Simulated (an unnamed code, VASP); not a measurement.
# Ga in VASP and in the unnamed code

File INCAR:

```
ALGO = Fast
EDIFF = 1E-6
ENCUT = 520
ISIF = 2
ISMEAR = 0
LASPH = T
LCHARG = T
LELF = T
LREAL = F
LVHAR = T
LWAVE = F
NBANDS = 34
NELM = 80
PREC = Accurate
SIGMA = 0.15
```

Contents of KPOINTS:

```
k-points
0
Gamma
  10 10 10
```

POSCAR

```
Ga
1.0
    2.2085777266     -3.7454996903     -0.2484649942
    2.2085777266      3.7454996903     -0.2484649942
   -0.4993956970      0.0000000000      5.1049337912
Ga
4
Direct
    0.1560190462      0.8439809538      0.0845038705
    0.6560190462      0.3439809538      0.4154961295
    0.8439809538      0.1560190462      0.9154961295
    0.3439809538      0.6560190462      0.5845038705
```

Input for the unnamed code:

```yaml
crystal:
  lattice:
    - [2.2085777266, -3.7454996903, -0.2484649942]
    - [2.2085777266, 3.7454996903, -0.2484649942]
    - [-0.499395697, 0.0, 5.1049337912]
  atoms:
    - { symbol: Ga, position: [0.1560190462, 0.8439809538, 0.0845038705] }
    - { symbol: Ga, position: [0.6560190462, 0.3439809538, 0.4154961295] }
    - { symbol: Ga, position: [0.8439809538, 0.1560190462, 0.9154961295] }
    - { symbol: Ga, position: [0.3439809538, 0.6560190462, 0.5845038705] }
basis:
  ecutwfc: 420
kpoints:
  mp_grid: { grid: [10, 10, 10] }
hamiltonian:
  xc: lda
  pseudopotentials: { kind: paw }
scf:
  occupations: { method: gaussian, width: 0.15 }
output:
  forces: true
  stress: true
  eigenvalues: true
```

Change from the starting cell: engineering shear strain xz -0.2250, normal strain along z +0.1500.

Alike in both runs: task single point; functional LDA; k mesh 10 × 10 × 10; occupations gaussian, width 0.15 eV; no spin polarisation.

|  | VASP | unnamed code |
| --- | --- | --- |
| version | VASP 6.6.1 | unnamed code |
| potentials or method | VASP PAW LDA potentials, release 64 (Ga_d) | scalar-relativistic, plane waves, PAW |
| plane-wave cutoff (eV) | 520 | 420 |
| valence electrons in the cell | 52 | 52 |

|  | VASP | unnamed code | unnamed code less VASP |
| --- | --- | --- | --- |
| gap on the k mesh at the Fermi level (eV) | none | none | - |
| pressure (GPa) | -3.8 | -3.8 | +0.01 |
| traceless stress, the component that is largest in VASP (GPa) | 3.43 | 3.36 | -0.072 |
| rms of the force components (eV/Å) | 0.287 | 0.283 | -0.0035 |

LDA's correlation is that of Perdew and Zunger in VASP and of Perdew and Wang (1992) in the unnamed code. Atom by atom the forces differ by 0.004 eV/Å (rms over components). A gap of «none» marks a metal or a gap that the smearing closes.

Cost of the runs:

|  | VASP | unnamed code |
| --- | --- | --- |
| wall time | not given | 19 s |
| run on | 1 core | 4 threads |
| processor | Intel Xeon Platinum 8488C (Sapphire Rapids) | Arm Neoverse N1 |
| launch command | `mpirun -np 1 vasp_std > vasp.out` | `dft run input.yaml --threads 4 --pin off --max-ram 8192MiB --backend cpu --events-out ev --progress --plain --runs-dir out` |

Each run was timed once on a shared host, so it is rough. A run may also have computed things that aren't shown. The unnamed code was a development build.
